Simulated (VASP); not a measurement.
# Hf4Si3O16 (a cell with a defect) in VASP: further runs

Hf4Si3O16 (a cell with a defect) is run at these levels: PBE; tasks: single point.

Everything below comes from runs of VASP 6.6.1. Logs are shortened: lines on timing, memory, paths and dates and some standing lists are left out, and cuts for length are marked.

## Step 1: The cell of the first run

The cell holds a defect, 23 atoms: a = 6.647 Å, b = 6.647 Å, c = 6.015 Å, α = 90.00°, β = 90.00°, γ = 90.00°.

## Step 2: Single point, PBE

Input file INCAR:

```
SYSTEM = Hf4Si3O16
ALGO     = Normal         ! electronic algorithm
EDIFF    = 1E-6           ! SCF threshold, eV
ENCUT    = 520            ! plane-wave cutoff, eV
GGA      = PE             ! functional
GGA_COMPAT= .False.      
ISIF     = 2              ! what is computed and relaxed
ISMEAR   = -1             ! smearing method
LASPH    = .True.         ! aspherical terms in the spheres
LCHARG   = .False.        ! write CHGCAR
LREAL    = .False.        ! projectors in reciprocal space
LWAVE    = .False.        ! write WAVECAR
NBANDS   = 91             ! bands
NELECT   = 152.0        
NELM     = 120            ! most SCF steps
PREC     = Accurate       ! precision mode
SIGMA    = 0.01           ! smearing width, eV
```

Input file KPOINTS:

```
k-points
0
Gamma
  1 1 1
  0 0 0
```

Input file POSCAR:

```
Hf4Si3O16
1.0
    6.6465279200      0.0000000000      0.0000000000
    0.0000000000      6.6465279200      0.0000000000
    0.0000000000      0.0000000000      6.0147349600
Hf Si O
4 3 16
Direct
    0.0031223821      0.0078644069      0.0295085322
    0.4791737939      0.4996180021      0.4062865640
    0.0464370275      0.5092567188      0.2014075446
    0.5042196528     -0.0021450297      0.7578865952
   -0.3372982145      0.4982127571      0.8657608414
    0.5057708386      0.0014046432      0.2557273114
    0.0054121491      0.0044739149      0.5166984116
    0.0070987440      0.8182923574      0.3451152900
    0.5393107564      0.2839803011      0.8505606704
    0.2073222315      0.5046517581      0.5099370164
    0.6976350744     -0.0066720550      0.0994427858
    0.3187073049      0.0074565248      0.0883204337
    0.7453490092      0.5036124184      0.6083912299
    0.0010473137      0.1897690065      0.3432493724
    0.5297958637      0.7094872777      0.8492171366
    0.3302039842      0.4845135744      0.1186393091
    0.8110843834     -0.0033564893      0.6748541751
    0.0145716683      0.7175009354      0.9410835286
    0.5119081784      0.1849237699      0.4286680988
   -0.0079504669      0.2929269272      0.9341021736
    0.4983755488      0.8163906126      0.4267937020
    0.2020871673      0.0092907155      0.6737645178
    0.7212934419      0.5068167983      0.1352756199
```

Potentials or basis: VASP PAW PBE potentials, release 64 (Hf_pv, Si, O).

Started as:

```console
cat potpaw_PBE.64/Hf_pv/POTCAR potpaw_PBE.64/Si/POTCAR potpaw_PBE.64/O/POTCAR > POTCAR
mpirun -np 1 vasp_gam > vasp.out
```

OUTCAR:

```text
SYSTEM = Hf4Si3O16
   EDIFF = 1E-6
   ENCUT = 520
   GGA = PE
   ISIF = 2
   ISMEAR = -1
   LASPH = .True.
   LREAL = .False.
   NELECT = 152.0
   NELM = 120
   PREC = Accurate

 ion  position               nearest neighbor table
   1  0.003  0.008  0.030-  20 1.98  18 2.00  11 2.08  12 2.13  14 2.24   8 2.28  17 2.49  22 2.52
                             7 2.93   7 3.08   3 3.48   3 3.50   4 3.70   4 3.71
   2  0.479  0.500  0.406-  10 1.91  16 2.00  19 2.11  21 2.11  13 2.15  23 2.29   5 3.02   3 3.13
                             6 3.44   6 3.46   5 3.47
   3  0.046  0.509  0.201-  16 1.96  18 2.10  10 2.14  20 2.19  23 2.20   8 2.24  14 2.31   2 3.13
                             5 3.25   1 3.48   1 3.50
   4  0.504  0.998  0.758-   9 2.00  15 2.00  22 2.07  17 2.10  21 2.33  19 2.34  12 2.34  11 2.42
                             6 2.99   6 3.02   1 3.70   1 3.71
   5  0.663  0.498  0.866-  13 1.64   9 1.65  15 1.66  23 1.67   2 3.02   3 3.25   2 3.47
   6  0.506  0.001  0.256-  11 1.59  12 1.60  19 1.60  21 1.60   4 2.99   4 3.02   2 3.44   2 3.46

   7  0.005  0.004  0.517-  17 1.60   8 1.61  22 1.61  14 1.61   1 2.93   1 3.08
   8  0.007  0.818  0.345-   7 1.61   3 2.24   1 2.28
   9  0.539  0.284  0.851-   5 1.65   4 2.00
  10  0.207  0.505  0.510-   2 1.91   3 2.14
  11  0.698  0.993  0.099-   6 1.59   1 2.08   4 2.42
  12  0.319  0.007  0.088-   6 1.60   1 2.13   4 2.34
  13  0.745  0.504  0.608-   5 1.64   2 2.15
  14  0.001  0.190  0.343-   7 1.61   1 2.24   3 2.31
  15  0.530  0.709  0.849-   5 1.66   4 2.00
  16  0.330  0.485  0.119-   3 1.96   2 2.00
  17  0.811  0.997  0.675-   7 1.60   4 2.10   1 2.49
  18  0.015  0.718  0.941-   1 2.00   3 2.10
  19  0.512  0.185  0.429-   6 1.60   2 2.11   4 2.34
  20  0.992  0.293  0.934-   1 1.98   3 2.19
  21  0.498  0.816  0.427-   6 1.60   2 2.11   4 2.33
  22  0.202  0.009  0.674-   7 1.61   4 2.07   1 2.52
  23  0.721  0.507  0.135-   5 1.67   3 2.20   2 2.29

  LATTYP: Found a simple tetragonal cell.
 ALAT       =     6.6465279200
 C/A-ratio  =     0.9049439094

  Lattice vectors:

 A1 = (   6.6465279200,   0.0000000000,   0.0000000000)
 A2 = (   0.0000000000,   6.6465279200,   0.0000000000)
 A3 = (   0.0000000000,   0.0000000000,   6.0147349600)

Analysis of symmetry for initial positions (statically):
=====================================================================
 Subroutine PRICEL returns:
 Original cell was already a primitive cell.

 Routine SETGRP: Setting up the symmetry group for a
 simple tetragonal supercell.

 Subroutine GETGRP returns: Found  1 space group operations
 (whereof  1 operations were pure point group operations)
 out of a pool of 16 trial point group operations.

The static configuration has the point symmetry C_1 .

Analysis of symmetry for dynamics (positions and initial velocities):
=====================================================================
 Subroutine PRICEL returns:
 Original cell was already a primitive cell.

 Routine SETGRP: Setting up the symmetry group for a
 simple tetragonal supercell.

 Subroutine GETGRP returns: Found  1 space group operations
 (whereof  1 operations were pure point group operations)
 out of a pool of 16 trial point group operations.

The dynamic configuration has the point symmetry C_1 .

 Subroutine INISYM returns: Found  1 space group operations
 (whereof  1 operations are pure point group operations),
 and found     1 'primitive' translations

----------------------------------------------------------------------------------------

                                     Primitive cell

  volume of cell :     265.7089

  direct lattice vectors                    reciprocal lattice vectors
     6.646527920  0.000000000  0.000000000     0.150454495  0.000000000  0.000000000
     0.000000000  6.646527920  0.000000000     0.000000000  0.150454495  0.000000000
     0.000000000  0.000000000  6.014734960     0.000000000  0.000000000  0.166258365

  length of vectors
     6.646527920  6.646527920  6.014734960     0.150454495  0.150454495  0.166258365

  position of ions in fractional coordinates (direct lattice)
     0.003122382  0.007864407  0.029508532
     0.479173794  0.499618002  0.406286564
     0.046437027  0.509256719  0.201407545
     0.504219653  0.997854970  0.757886595
     0.662701785  0.498212757  0.865760841
     0.505770839  0.001404643  0.255727311
[... 15 lines left out ...]
     0.202087167  0.009290716  0.673764518
     0.721293442  0.506816798  0.135275620

  ion indices of the primitive-cell ions
   primitive index   ion index
                 1           1
                 2           2
                 3           3
                 4           4
                 5           5
                 6           6
[... 15 lines left out ...]
                22          22
                23          23

----------------------------------------------------------------------------------------

 KPOINTS: k-points

Automatic generation of k-mesh.
 Grid dimensions read from file:
 generate k-points for:    1    1    1

 Generating k-lattice:

  Cartesian coordinates                     Fractional coordinates (reciprocal lattice)
     0.150454495  0.000000000  0.000000000     1.000000000  0.000000000  0.000000000
     0.000000000  0.150454495  0.000000000     0.000000000  1.000000000  0.000000000
     0.000000000  0.000000000  0.166258365     0.000000000  0.000000000  1.000000000

  Length of vectors
     0.150454495  0.150454495  0.166258365

  Shift w.r.t. Gamma in fractional coordinates (k-lattice)
     0.000000000  0.000000000  0.000000000

 Subroutine IBZKPT returns following result:
 ===========================================

 Found      1 irreducible k-points:

 Following reciprocal coordinates:
            Coordinates               Weight
  0.000000  0.000000  0.000000      1.000000
   k-points           NKPTS =      1   k-points in BZ     NKDIM =      1   number of bands    NBANDS=     91
   number of dos      NEDOS =    301   number of ions     NIONS =     23
   total plane-waves  NPLWV = 120000
   dimension x,y,z NGX =    50 NGY =   50 NGZ =   48
   dimension x,y,z NGXF=   100 NGYF=  100 NGZF=   96
   ions per type =               4   3  16
   NGX,Y,Z   is equivalent  to a cutoff of  12.51, 12.51, 13.27 a.u.
   NGXF,Y,Z  is equivalent  to a cutoff of  25.01, 25.01, 26.53 a.u.
 SYSTEM =  Hf4Si3O16
   PREC   = accura    normal or accurate (medium, high low for compatibility)
   ISTART =      0    job   : 0-new  1-cont  2-samecut
   ICHARG =      2    charge: 1-file 2-atom 10-const
   ISPIN  =      1    spin polarized calculation?
   LNONCOLLINEAR =      F non collinear calculations
   LSORBIT =      F    spin-orbit coupling
   LASPH  =      T    aspherical Exc in radial PAW
   ENCUT  =  520.0 eV  38.22 Ry    6.18 a.u.  12.36 12.36 11.18*2*pi/ulx,y,z
   NELM   =    120;   NELMIN=  2; NELMDL= -5     # of ELM steps
   EDIFF  = 0.1E-05   stopping-criterion for ELM
   LREAL  =      F    real-space projection
   EDIFFG = 0.1E-04   stopping-criterion for IOM
   NSW    =      0    number of steps for IOM
   IBRION =     -1    ionic relax: 0-MD 1-quasi-New 2-CG
   NFREE  =      0    steps in history (QN), initial steepest desc. (CG)
   ISIF   =      2    stress and relaxation
   ISYM   =      2    0-nonsym 1-usesym 2-fastsym
   POTIM  = 0.5000    time-step for ionic-motion
   TEBEG  =    0.0;   TEEND  =   0.0 temperature during run
   PSTRESS=    0.0 pullay stress
   NELECT =     152.0000    total number of electrons
   NUPDOWN=      -1.0000    fix difference up-down
   EMIN   =  10.00;   EMAX   =-10.00  energy-range for DOS
   EFERMI =   0.00;   METHOD = LEGACY
   ISMEAR =    -1;   SIGMA  =   0.01  broadening in eV -4-tet -1-fermi 0-gaus
   EFERMI_NEDOS =   21; number of points for ismear=-14 and -15
   IALGO  =     38    algorithm
   IMIX   =      4    mixing-type and parameters
     AMIX     =   0.40;   BMIX     =  1.00
     AMIX_MAG =   1.60;   BMIX_MAG =  1.00
  volume/ion in A,a.u.               =      11.55        77.96
  Fermi-wavevector in a.u.,A,eV,Ry     =   1.359004  2.568145 25.128478  1.846891
  Thomas-Fermi vector in A             =   2.485789
   LORBIT       =      0    0 simple, 1 ext, 2 COOP (PROOUT), +10 PAW based schemes
   GGA     = PE    functional components
   LHFCALC =     F    Hartree Fock is set to
   AEXX    =    0.0000 exact exchange contribution
   IVDW    =     0    specifies the selected vdW correction
   LEPSILON=     F    determine dielectric tensor
   LRPA    =     F    only Hartree local field effects (RPA)
 non-spin polarized calculation
  energy-cutoff  :      520.00
  volume of cell :      265.71
 maximum number of plane-waves:      3592
 NGX is ok and might be reduce to    50
   NGX = 25   NGY = 25   NGZ = 23

 number of electron     151.9999995 magnetization

 Free energy of the ion-electron system (eV)
  ---------------------------------------------------
  ext. energy  EPLUGINS =         0.00000000
  ---------------------------------------------------
  free energy    TOTEN  =      -181.91664014 eV

  energy without entropy =     -181.91664014  energy(sigma->0) =     -181.91664014

 E-fermi :   3.7404     XC(G=0): -10.8342

 val. band max:        3.4963404905   @ k =   0.0000   0.0000   0.0000
 cond. band min:       7.7063172377   @ k =   0.0000   0.0000   0.0000
 fundamental gap:      4.2099767471
 Fermi energy:         3.7404243817

 k-point     1 :       0.0000    0.0000    0.0000
  band No.  band energies     occupation
      1     -27.6079      2.00000
      2     -27.5778      2.00000
      3     -27.4727      2.00000
      4     -26.9069      2.00000
      5     -26.8710      2.00000
      6     -26.8489      2.00000
[... 80 lines left out ...]
     87       8.9681      0.00000
     88       9.1352      0.00000
 [bands above 88 left out]

------------------------ aborting loop because EDIFF is reached ----------------------------------------

  FORCE on cell =-STRESS in cart. coord.  units (eV):
  Direction    XX          YY          ZZ          XY          YZ          ZX
  --------------------------------------------------------------------------------------
  -------------------------------------------------------------------------------------
  Total       41.5574470     39.1508849     49.2596717      0.4589073      0.3776980     -4.1902407
  in kB      250.5839673    236.0728283    297.0270036      2.7671290      2.2774515    -25.2664013
  external PRESSURE =     261.2279331 kB  Pullay stress =       0.0000000 kB

 VOLUME and BASIS-vectors are now :
 -----------------------------------------------------------------------------
  energy-cutoff  :      520.00
  volume of cell :      265.71
      direct lattice vectors                 reciprocal lattice vectors
     6.646527920  0.000000000  0.000000000     0.150454495  0.000000000  0.000000000
     0.000000000  6.646527920  0.000000000     0.000000000  0.150454495  0.000000000
     0.000000000  0.000000000  6.014734960     0.000000000  0.000000000  0.166258365

 POSITION                                       TOTAL-FORCE (eV/Angst)
 -----------------------------------------------------------------------------------
      0.02075      0.05227      0.17749        -0.016656     -0.004874      0.039907
      3.18484      3.32073      2.44371        -0.007217     -0.002262     -0.041099
      0.30864      3.38479      1.21141         0.044318      0.016252     -0.046695
      3.35131      6.63227      4.55849         0.021229      0.011311      0.019116
      4.40467      3.31139      5.20732        -0.000716     -0.008327      0.036044
      3.36162      0.00934      1.53813        -0.006586      0.002692     -0.022109
[... 15 lines left out ...]
      1.34318      0.06175      4.05252         0.150215     -0.003100      0.086494
      4.79410      3.36857      0.81365         0.066103      0.003965      0.137784
 -----------------------------------------------------------------------------------
    total drift:                               -0.000813     -0.001459      0.000311

  FREE ENERGIE OF THE ION-ELECTRON SYSTEM (eV)
  ---------------------------------------------------
  free  energy   TOTEN  =      -181.9166401425 eV

  energy  without entropy=     -181.9166401425  energy(sigma->0) =     -181.91664014
```

It took 70 s on 1 thread of Intel Xeon 8481C, shared host; peak memory 0.32 GiB.

What came out:

* Free energy: -181.9166 eV
* Largest force: 0.210 eV/Å

Forces on the atoms (eV/Å):
```
Hf  -0.017 -0.005  0.040
Hf  -0.007 -0.002 -0.041
Hf   0.044  0.016 -0.047
Hf   0.021  0.011  0.019
Si  -0.001 -0.008  0.036
Si  -0.007  0.003 -0.022
Si   0.013  0.000  0.029
O    0.010 -0.090 -0.140
O   -0.035 -0.197 -0.063
O    0.069 -0.002 -0.144
O    0.165  0.006 -0.093
O   -0.140  0.000 -0.100
O   -0.079  0.004 -0.149
O    0.011  0.073 -0.142
O   -0.029  0.190 -0.061
O   -0.066  0.018  0.164
O   -0.151 -0.001  0.091
O    0.000  0.060  0.132
O   -0.014  0.140  0.073
O    0.009 -0.076  0.117
O   -0.014 -0.140  0.076
O    0.150 -0.003  0.086
O    0.066  0.004  0.138
```

Levels at points of the mesh, in eV from the Fermi level:
```csv
k point,band 72,band 73,band 74,band 75,band 76,band 77,band 78,band 79,band 80,band 81
"(0.00, 0.00, 0.00)",-1.07,-0.85,-0.82,-0.42,-0.24,3.97,4.17,4.24,4.34,4.44
```

Caveat: the k points lie up to 1.04 Å⁻¹ apart, too coarse for converged energies, forces and pressures; the cell carries a net charge on a neutralising background, which shifts energy and pressure; the cell is charged against a uniform background, so pressure and absolute levels hang on convention; spin-orbit coupling is left out, which moves the levels of the heavy elements.

## Step 3: Single point, PBE

Input file INCAR:

```
PREC = Accurate
ENCUT = 520
EDIFF = 1E-6
ISMEAR = -1
SIGMA = 0.01
LREAL = False
LASPH = True
NELM = 120
ALGO = Normal
ISIF = 2
LWAVE = False
LCHARG = True
GGA = PE
LELF = True
LVHAR = True
NBANDS = 91
NELECT = 152.0
GGA_COMPAT = False
```

Input file KPOINTS:

```
regular mesh
0
Gamma
  1 1 1
```

Input file POSCAR:

```
Hf4Si3O16
1.0
    6.6465279200      0.0000000000      0.0000000000
    0.0000000000      6.6465279200      0.0000000000
    0.0000000000      0.0000000000      6.0147349600
Hf Si O
4 3 16
Direct
    0.0094006977      0.0016956222      0.0052045519
    0.4428649116      0.5017028500      0.5757896271
    0.0088534947      0.5016935218      0.3077144733
    0.5181484290      0.0017014899      0.7177280510
   -0.0605251351      0.5017141341      0.8228517188
    0.5139700068      0.0016509372      0.2395515363
    0.0057786562      0.0017354926      0.4940121252
   -0.0254320755      0.8159430104      0.3255031208
    0.4569606923      0.2833888645      0.8033358132
    0.1400687714      0.5016532000      0.6265745748
    0.6871742743      0.0016076063      0.0480679534
    0.3003666010      0.0017082603      0.1148176943
    0.7826665385      0.5016956282      0.6049864249
   -0.0255167814      0.1874709645      0.3254515807
    0.4569071305      0.7199920105      0.8033437936
    0.2968874913      0.5017013454      0.2596905783
    0.8319971068      0.0017455730      0.6776850563
    0.0297576422      0.7260458480      0.8962554520
    0.5428631375      0.1900458428      0.4059914554
    0.0296800077      0.2773788092      0.8963633536
    0.5428381620      0.8132595041      0.4060097438
    0.2160192536      0.0017708494      0.6129768019
    0.7995746146      0.5017734131      0.0653150974
```

Potentials or basis: VASP PAW PBE potentials, release 64 (Hf_pv, Si, O).

Started as:

```console
cat potpaw_PBE.64/Hf_pv/POTCAR potpaw_PBE.64/Si/POTCAR potpaw_PBE.64/O/POTCAR > POTCAR
mpirun -np 1 vasp_gam > vasp.out
```

It took 59 s on 1 thread of Intel Xeon 8481C, shared host; peak memory 0.32 GiB.

Results (log left out):

```yaml
Free_energy: -182.4716 eV
Largest_force: 0.199 eV/Å
```

Forces on the atoms (eV/Å):
```
Hf   0.023 -0.001 -0.019
Hf  -0.061  0.001  0.058
Hf   0.009  0.001  0.063
Hf  -0.024 -0.001 -0.040
Si   0.031  0.000 -0.011
Si  -0.016  0.000 -0.038
Si  -0.006 -0.002 -0.001
O    0.023 -0.135 -0.096
O    0.030 -0.035 -0.136
O    0.102 -0.001 -0.163
O    0.104  0.001 -0.109
O   -0.168  0.000 -0.072
O   -0.079  0.001 -0.089
O    0.024  0.134 -0.095
O    0.029  0.037 -0.138
O   -0.078  0.000  0.127
O   -0.133 -0.001  0.110
O   -0.018  0.180  0.083
O   -0.018  0.063  0.139
O   -0.015 -0.179  0.082
O   -0.018 -0.061  0.138
O    0.178  0.000  0.076
O    0.081  0.000  0.131
```

Levels at points of the mesh, in eV from the Fermi level:
| k point | band 73 | band 74 | band 75 | band 76 | band 77 | band 78 | band 79 | band 80 |
| --- | --- | --- | --- | --- | --- | --- | --- | --- |
| (0.00, 0.00, 0.00) | -1.02 | -0.58 | -0.54 | -0.29 | 4.24 | 4.35 | 4.36 | 4.66 |

Caveat: the k points lie up to 1.04 Å⁻¹ apart, too coarse for converged energies, forces and pressures; the cell carries a net charge on a neutralising background, which shifts energy and pressure; the cell is charged against a uniform background, so pressure and absolute levels hang on convention; spin-orbit coupling is left out, which moves the levels of the heavy elements.

(Continued in part 2 of 2.)
